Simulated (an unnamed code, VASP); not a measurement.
# AgAs2 in VASP and in the unnamed code

File INCAR:

```
  PREC = Accurate
  ENCUT = 520
  EDIFF = 1E-6
  ISMEAR = 0
  SIGMA = 0.1
  LREAL = False
  LASPH = True
  NELM = 60
  ALGO = Normal
  ISIF = 2
  LWAVE = False
  LCHARG = True
  GGA = PE
  LELF = True
  LVHAR = True
  NBANDS = 18
```

Contents of KPOINTS:

```
Automatic mesh
0
Gamma
  8 8 8
```

POSCAR

```
AgAs2
1.0
   -1.8181887308      1.8181887308      4.4602442303
    1.8181887308     -1.8181887308      4.4602442303
    1.8181887308      1.8181887308     -4.4602442303
Ag As
1 2
Direct
    0.0000000000      0.0000000000      0.0000000000
    0.6650000000      0.6650000000      0.0000000000
    0.3350000000      0.3350000000      0.0000000000
```

Input for the unnamed code:

```yaml
crystal:
  lattice:
    - [-1.8181887308, 1.8181887308, 4.4602442303]
    - [1.8181887308, -1.8181887308, 4.4602442303]
    - [1.8181887308, 1.8181887308, -4.4602442303]
  atoms:
    - { symbol: Ag, position: [0.0, 0.0, 0.0] }
    - { symbol: As, position: [0.665, 0.665, 0.0] }
    - { symbol: As, position: [0.335, 0.335, 0.0] }
basis:
  ecutwfc: 420
kpoints:
  mp_grid: { grid: [8, 8, 8] }
hamiltonian:
  xc: pbe
scf:
  occupations: { method: gaussian, width: 0.1 }
  lower_state_search: "off"
output:
  forces: true
  stress: true
  eigenvalues: true
```

Alike in both runs: task single point; functional PBE; k mesh 8 × 8 × 8; occupations gaussian, width 0.1 eV; no spin polarisation.

```csv
,VASP,unnamed code
version,VASP 6.6.1,unnamed code
potentials or method,"VASP PAW PBE potentials, release 64 (Ag, As)","scalar-relativistic, plane waves, PAW"
plane-wave cutoff (eV),520,420
valence electrons in the cell,21,49
```

```csv
,VASP,unnamed code,unnamed code less VASP
gap on the k mesh at the Fermi level (eV),none,none,-
pressure (GPa),-1.1,-1.1,0.00
"traceless stress, the component that is largest in VASP (GPa)",-0.21,-0.21,+0.002
rms of the force components (eV/Å),0.218,0.217,-0.0008
```

Atom by atom the forces differ by 0.001 eV/Å (rms over components). A gap of «none» marks a metal or a gap that the smearing closes. With one functional, cell and mesh, what is left measures potentials, basis and numerics. VASP's potentials hold 21 valence electrons a cell and the unnamed code's 49, so a difference there can come from the potentials and not from the codes.

Run times:

- unnamed code: 2.2 s of wall time on 1 thread of an Intel Xeon 6975P-C (Granite Rapids), started by `dft run input.yaml --threads 1 --pin off --max-ram 2560MiB --backend cpu --events-out ev --progress --plain --runs-dir out`.

Each time is that of a single run on a host shared with other jobs, which can slow it. A run may also have computed things that aren't shown. The unnamed code was a development build. These times show the scale of the cost.
